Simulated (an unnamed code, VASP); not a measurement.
# MoH6 in VASP and in the unnamed code

```
H Mo
1.0
     0.00000    2.83730    6.42982
     1.63406    0.00000    6.42982
     1.63406    2.83730    0.00000
H Mo
6 1
Direct
  0.58305 0.91695 0.58305
  0.91695 0.58305 0.91695
  0.25940 0.96377 0.34843
  0.34843 0.42840 0.25940
  0.96377 0.25940 0.42840
  0.42840 0.34843 0.96377
  0.25000 0.25000 0.25000
```

Alike in both runs: functional PBE; k mesh 12 × 12 × 12; occupations gaussian, width 0.1 eV; no spin polarisation.

The unnamed code relaxed the structure, and its values are those at the end. VASP's run is a single point on that final structure, the one shown.

|  | VASP | unnamed code |
| --- | --- | --- |
| version | VASP 6.6.1 | unnamed code |
| potentials or method | VASP PAW PBE potentials, release 64 (H, Mo_sv) | scalar-relativistic, plane waves, PAW |
| plane-wave cutoff (eV) | 520 | 420 |
| valence electrons in the cell | 20 | 20 |

```csv
,VASP,unnamed code,unnamed code less VASP
gap on the k mesh at the Fermi level (eV),none,none,-
pressure (GPa),0.0,0.0,+0.05
rms of the force components (eV/Å),0.004,0.001,-0.0031
```

A gap of «none» marks a metal or a gap that the smearing closes. With one functional, cell and mesh, what is left measures potentials, basis and numerics.

Time and hardware:

- unnamed code: 5.2 min of wall time on 1 thread of an Intel Xeon at 2.7 GHz, started by `dft run input.yaml --threads 1 --pin off --max-ram 2560MiB --backend cpu --events-out ev --progress --plain --runs-dir out`.

Each time is that of a single run on a shared host, so it is rough. The unnamed code's time covers its whole relaxation, of 12 steps. The unnamed code was a development build. These times show the scale of the cost.
